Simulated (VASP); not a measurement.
# CsI (Pm-3m) in VASP: settings compared

CsI is run at these levels: LDA, PBE; tasks: single point.

All numbers are computed with VASP 6.6.1; they aren't measurements. Logs are shortened: lines on timing, memory, paths and dates and some standing lists are left out, and cuts for length are marked.

### 1 The cell of the first run

The structure is cubic, space group Pm-3m (No. 221). The conventional cell has a = 4.608 Å, b = 4.608 Å, c = 4.608 Å, α = 90.00°, β = 90.00°, γ = 90.00°. Cs (site symmetry m-3m) has 8 I at 3.99 Å and 6 Cs at 4.61 Å within 5.2 Å. I (site symmetry m-3m) has 8 Cs at 3.99 Å and 6 I at 4.61 Å within 5.2 Å.

### 2 Single point, LDA

Input file INCAR:

```
ALGO = Normal
EDIFF = 1E-6
ENCUT = 500
GGA = CA
GGA_COMPAT = False
ISIF = 2
ISMEAR = 0
LASPH = True
LCHARG = False
LREAL = False
LWAVE = False
NBANDS = 15
NELM = 120
PREC = Accurate
SIGMA = 0.01
```

Input file KPOINTS:

```
k-points
0
Gamma
  2 2 2
```

Input file POSCAR:

```
CsI
1.0
    4.6080831759      0.0000000000      0.0000000000
    0.0000000000      4.6080831759      0.0000000000
    0.0000000000      0.0000000000      4.6080831759
Cs I
1 1
Direct
    0.0000000000      0.0000000000      0.0000000000
    0.5000000000      0.5000000000      0.5000000000
```

Potentials or basis: VASP PAW LDA potentials, release 64 (Cs_sv, I).

Command:

```console
$ cat potpaw_LDA.64/Cs_sv/POTCAR potpaw_LDA.64/I/POTCAR > POTCAR
$ mpirun -np 1 vasp_std > vasp.out
```

OUTCAR:

```text
EDIFF = 1E-6
   ENCUT = 500
   GGA = CA
   ISIF = 2
   ISMEAR = 0
   LASPH = True
   LREAL = False
   NELM = 120
   PREC = Accurate

 ion  position               nearest neighbor table
   1  0.000  0.000  0.000-
   2  0.500  0.500  0.500-

  LATTYP: Found a simple cubic cell.
 ALAT       =     4.6080831759

  Lattice vectors:

 A1 = (   4.6080831759,   0.0000000000,   0.0000000000)
 A2 = (   0.0000000000,   4.6080831759,   0.0000000000)
 A3 = (   0.0000000000,   0.0000000000,   4.6080831759)

Analysis of symmetry for initial positions (statically):
=====================================================================
 Subroutine PRICEL returns:
 Original cell was already a primitive cell.

 Routine SETGRP: Setting up the symmetry group for a
 simple cubic supercell.

 Subroutine GETGRP returns: Found 48 space group operations
 (whereof 48 operations were pure point group operations)
 out of a pool of 48 trial point group operations.

The static configuration has the point symmetry O_h .

Analysis of symmetry for dynamics (positions and initial velocities):
=====================================================================
 Subroutine PRICEL returns:
 Original cell was already a primitive cell.

 Routine SETGRP: Setting up the symmetry group for a
 simple cubic supercell.

 Subroutine GETGRP returns: Found 48 space group operations
 (whereof 48 operations were pure point group operations)
 out of a pool of 48 trial point group operations.

The dynamic configuration has the point symmetry O_h .

 Subroutine INISYM returns: Found 48 space group operations
 (whereof 48 operations are pure point group operations),
 and found     1 'primitive' translations

----------------------------------------------------------------------------------------

                                     Primitive cell

  volume of cell :      97.8500

  direct lattice vectors                    reciprocal lattice vectors
     4.608083176  0.000000000  0.000000000     0.217009972  0.000000000  0.000000000
     0.000000000  4.608083176  0.000000000     0.000000000  0.217009972  0.000000000
     0.000000000  0.000000000  4.608083176     0.000000000  0.000000000  0.217009972

  length of vectors
     4.608083176  4.608083176  4.608083176     0.217009972  0.217009972  0.217009972

[... 66 lines left out ...]
   ISYM   =      2    0-nonsym 1-usesym 2-fastsym
   POTIM  = 0.5000    time-step for ionic-motion
   TEBEG  =    0.0;   TEEND  =   0.0 temperature during run
   PSTRESS=    0.0 pullay stress
   NELECT =      16.0000    total number of electrons
   NUPDOWN=      -1.0000    fix difference up-down
   EMIN   =  10.00;   EMAX   =-10.00  energy-range for DOS
   EFERMI =   0.00;   METHOD = LEGACY
   ISMEAR =     0;   SIGMA  =   0.01  broadening in eV -4-tet -1-fermi 0-gaus
   EFERMI_NEDOS =   21; number of points for ismear=-14 and -15
   IALGO  =     38    algorithm
   IMIX   =      4    mixing-type and parameters
     AMIX     =   0.40;   BMIX     =  1.00
     AMIX_MAG =   1.60;   BMIX_MAG =  1.00
  volume/ion in A,a.u.               =      48.93       330.16
  Fermi-wavevector in a.u.,A,eV,Ry     =   0.895216  1.691713 10.903869  0.801412
  Thomas-Fermi vector in A             =   2.017520
   LORBIT       =      0    0 simple, 1 ext, 2 COOP (PROOUT), +10 PAW based schemes
   GGA     = CA    functional components
   LHFCALC =     F    Hartree Fock is set to
   AEXX    =    0.0000 exact exchange contribution
   IVDW    =     0    specifies the selected vdW correction
   LEPSILON=     F    determine dielectric tensor
   LRPA    =     F    only Hartree local field effects (RPA)
 non-spin polarized calculation
 Gauss-broadening in eV      SIGMA  =   0.01
  energy-cutoff  :      500.00
  volume of cell :       97.85
 maximum number of plane-waves:      2517
 NGX is ok and might be reduce to    36
   NGX = 17   NGY = 17   NGZ = 17

 number of electron      16.0000002 magnetization

 Free energy of the ion-electron system (eV)
  ---------------------------------------------------
  ext. energy  EPLUGINS =         0.00000000
  ---------------------------------------------------
  free energy    TOTEN  =        -5.89300632 eV

  energy without entropy =       -5.89300632  energy(sigma->0) =       -5.89300632

 E-fermi :   0.7109     XC(G=0):  -7.9511

 val. band max:        0.6109063034   @ k =   0.5000   0.5000   0.0000
 cond. band min:       3.9672697812   @ k =   0.0000   0.0000   0.0000
 fundamental gap:      3.3563634778
 Fermi energy:         0.7108555600

 k-point     1 :       0.0000    0.0000    0.0000
  band No.  band energies     occupation
      1     -19.9169      2.00000
      2     -10.0418      2.00000
      3      -6.6136      2.00000
      4      -6.6136      2.00000
      5      -6.6136      2.00000
      6       0.5108      2.00000
      7       0.5108      2.00000
      8       0.5108      2.00000
      9       3.9673      0.00000
     10       4.4994      0.00000
     11       4.4994      0.00000
     12       8.0992      0.00000
     13       8.0992      0.00000
     14       8.0992      0.00000
[... 41 lines left out ...]
      2      -9.7794      2.00000
      3      -6.8617      2.00000
      4      -6.8617      2.00000
      5      -6.8617      2.00000
      6      -0.7002      2.00000
      7      -0.7002      2.00000
      8      -0.7002      2.00000
      9       7.3824      0.00000
     10       7.3824      0.00000
     11       7.3824      0.00000
     12       8.1153      0.00000
     13       8.1153      0.00000
     14       8.1153      0.00000
     15      10.0943      0.00000

------------------------ aborting loop because EDIFF is reached ----------------------------------------

  FORCE on cell =-STRESS in cart. coord.  units (eV):
  Direction    XX          YY          ZZ          XY          YZ          ZX
  --------------------------------------------------------------------------------------
  -------------------------------------------------------------------------------------
  Total       -0.4430023     -0.4430023     -0.4430023     -0.0000000      0.0000000     -0.0000000
  in kB       -7.2536339     -7.2536339     -7.2536339     -0.0000000      0.0000000     -0.0000000
  external PRESSURE =      -7.2536339 kB  Pullay stress =       0.0000000 kB

 VOLUME and BASIS-vectors are now :
 -----------------------------------------------------------------------------
  energy-cutoff  :      500.00
  volume of cell :       97.85
      direct lattice vectors                 reciprocal lattice vectors
     4.608083176  0.000000000  0.000000000     0.217009972  0.000000000  0.000000000
     0.000000000  4.608083176  0.000000000     0.000000000  0.217009972  0.000000000
     0.000000000  0.000000000  4.608083176     0.000000000  0.000000000  0.217009972

 POSITION                                       TOTAL-FORCE (eV/Angst)
 -----------------------------------------------------------------------------------
      0.00000      0.00000      0.00000         0.000000      0.000000      0.000000
      2.30404      2.30404      2.30404         0.000000      0.000000      0.000000
 -----------------------------------------------------------------------------------
    total drift:                                0.000000      0.000000      0.000000

  FREE ENERGIE OF THE ION-ELECTRON SYSTEM (eV)
  ---------------------------------------------------
  free  energy   TOTEN  =        -5.8930063191 eV

  energy  without entropy=       -5.8930063191  energy(sigma->0) =       -5.89300632
```

Run time: 3 s. Hardware: 1 thread of Intel Xeon 6975P-C (Granite Rapids), shared host; peak memory 0.16 GiB.

Results:

- Free energy: -5.8930 eV
- Pressure: -0.7 GPa
- Band gap on the k mesh: 3.36 eV, indirect (least direct gap 3.46 eV)

Caveat: the k points lie up to 0.68 Å⁻¹ apart; spin-orbit coupling is left out, which moves the levels of the heavy elements.

### 3 Single point, LDA

Input file INCAR:

```
SYSTEM = CsI
PREC = Accurate ; ENCUT = 500
EDIFF = 1E-6 ; ISMEAR = 0
SIGMA = 0.01 ; LREAL = .False.
LASPH = .True. ; NELM = 120
ALGO = Normal ; ISIF = 2
LWAVE = .False. ; LCHARG = .False.
NBANDS = 15 ; GGA_COMPAT = .False.
```

Input file KPOINTS:

```
Automatic mesh
0
Gamma
  2 2 2
  0 0 0
```

POSCAR is that of step 2.

Potentials or basis: VASP PAW LDA potentials, release 64 (Cs_sv, I).

Command:

```console
$ cat potpaw_LDA.64/Cs_sv/POTCAR potpaw_LDA.64/I/POTCAR > POTCAR
$ mpirun -np 1 vasp_std > vasp.out
```

OUTCAR:

```text
SYSTEM = CsI
   PREC = Accurate
   ENCUT = 500
   EDIFF = 1E-6
   ISMEAR = 0
   LREAL = .False.
   LASPH = .True.
   NELM = 120
   ISIF = 2

 ion  position               nearest neighbor table
   1  0.000  0.000  0.000-
   2  0.500  0.500  0.500-

  LATTYP: Found a simple cubic cell.
 ALAT       =     4.6080831759

  Lattice vectors:

 A1 = (   4.6080831759,   0.0000000000,   0.0000000000)
 A2 = (   0.0000000000,   4.6080831759,   0.0000000000)
 A3 = (   0.0000000000,   0.0000000000,   4.6080831759)
[... 233 lines left out ...]

------------------------ aborting loop because EDIFF is reached ----------------------------------------

  FORCE on cell =-STRESS in cart. coord.  units (eV):
  Direction    XX          YY          ZZ          XY          YZ          ZX
  --------------------------------------------------------------------------------------
  -------------------------------------------------------------------------------------
  Total       -0.4430023     -0.4430023     -0.4430023     -0.0000000      0.0000000     -0.0000000
  in kB       -7.2536339     -7.2536339     -7.2536339     -0.0000000      0.0000000     -0.0000000
  external PRESSURE =      -7.2536339 kB  Pullay stress =       0.0000000 kB

 VOLUME and BASIS-vectors are now :
 -----------------------------------------------------------------------------
  energy-cutoff  :      500.00
  volume of cell :       97.85
      direct lattice vectors                 reciprocal lattice vectors
     4.608083176  0.000000000  0.000000000     0.217009972  0.000000000  0.000000000
     0.000000000  4.608083176  0.000000000     0.000000000  0.217009972  0.000000000
     0.000000000  0.000000000  4.608083176     0.000000000  0.000000000  0.217009972

 POSITION                                       TOTAL-FORCE (eV/Angst)
 -----------------------------------------------------------------------------------
      0.00000      0.00000      0.00000         0.000000      0.000000      0.000000
      2.30404      2.30404      2.30404         0.000000      0.000000      0.000000
 -----------------------------------------------------------------------------------
    total drift:                                0.000000      0.000000      0.000000

  FREE ENERGIE OF THE ION-ELECTRON SYSTEM (eV)
  ---------------------------------------------------
  free  energy   TOTEN  =        -5.8930063191 eV

  energy  without entropy=       -5.8930063191  energy(sigma->0) =       -5.89300632
```

stdout:

```text
POSCAR found type information on POSCAR CsI
 POSCAR found :  2 types and       2 ions
 scaLAPACK will be used
 LDA part: xc-table for (Slater(with rela. corr.)+CA(PZ))
 , standard interpolation
 POSCAR, INCAR and KPOINTS ok, starting setup
 FFT: planning ... GRIDC
 FFT: planning ... GRID_SOFT
 FFT: planning ... GRID
 WAVECAR not read
 entering main loop
```

Wall time 3.5 s (1 thread of Intel Xeon 6975P-C (Granite Rapids), shared host); peak memory 0.16 GiB.

Results:

```yaml
Free_energy: -5.8930 eV
Pressure: -0.7 GPa
Band_gap_on_the_k_mesh: 3.36 eV, indirect (least direct gap 3.46 eV)
```

Levels at points of the mesh, in eV from the valence-band top:
```csv
k point,band 4,band 5,band 6,band 7,band 8,band 9,band 10,band 11,band 12,band 13
"(0.00, 0.00, 0.00)",-7.22,-7.22,-0.10,-0.10,-0.10,3.36,3.89,3.89,7.49,7.49
"(0.50, 0.00, 0.00)",-7.17,-7.17,-1.60,-0.25,-0.25,4.85,6.03,6.29,6.59,7.57
"(0.50, 0.50, 0.00)",-7.58,-7.13,-0.88,-0.88,0.00,3.87,4.60,5.83,5.83,9.15
"(0.50, 0.50, 0.50)",-7.47,-7.47,-1.31,-1.31,-1.31,6.77,6.77,6.77,7.50,7.50
```

Caveat: the k points lie up to 0.68 Å⁻¹ apart; spin-orbit coupling is left out, which moves the levels of the heavy elements.

### 4 Single point, PBE

Input file INCAR:

```
ALGO     = Normal         # electronic algorithm
EDIFF    = 1E-6           # SCF threshold, eV
ENCUT    = 500            # plane-wave cutoff, eV
GGA      = PE             # functional
GGA_COMPAT= F            
ISIF     = 2              # what is computed and relaxed
ISMEAR   = 0              # smearing method
LASPH    = T              # aspherical terms in the spheres
LCHARG   = F              # write CHGCAR
LREAL    = F              # projectors in reciprocal space
LWAVE    = F              # write WAVECAR
NBANDS   = 15             # bands
NELM     = 120            # most SCF steps
PREC     = Accurate       # precision mode
SIGMA    = 0.01           # smearing width, eV
```

Input file KPOINTS:

```
k-points
0
Gamma
  6 6 6
```

POSCAR is that of step 3.

Potentials or basis: VASP PAW PBE potentials, release 64 (Cs_sv, I).

Command:

```console
$ cat potpaw_PBE.64/Cs_sv/POTCAR potpaw_PBE.64/I/POTCAR > POTCAR
$ mpirun -np 1 vasp_std > vasp.out
```

Wall time 12 s (1 thread of Intel Xeon 6975P-C (Granite Rapids), shared host); peak memory 0.21 GiB.

The run converged. Its results:

* Free energy: -5.4374 eV
* Pressure: 0.4 GPa
* Band gap on the k mesh: 3.79 eV, indirect (least direct gap 3.88 eV)

Levels at points of the mesh, in eV from the valence-band top:
| k point | band 5 | band 6 | band 7 | band 8 | band 9 | band 10 | band 11 | band 12 |
| --- | --- | --- | --- | --- | --- | --- | --- | --- |
| (0.00, 0.00, 0.00) | -7.13 | -0.09 | -0.09 | -0.09 | 3.79 | 4.22 | 4.22 | 7.70 |
| (0.50, 0.00, 0.00) | -7.07 | -1.50 | -0.23 | -0.23 | 5.21 | 6.37 | 6.61 | 6.83 |
| (0.50, 0.50, 0.00) | -7.04 | -0.84 | -0.84 | 0.00 | 4.25 | 4.91 | 6.09 | 6.09 |
| (0.50, 0.50, 0.50) | -7.36 | -1.24 | -1.24 | -1.24 | 7.09 | 7.09 | 7.09 | 7.74 |

Caveat: spin-orbit coupling is left out, which moves the levels of the heavy elements. Expect the measured gap to be larger: semilocal functionals such as PBE lack the derivative discontinuity.
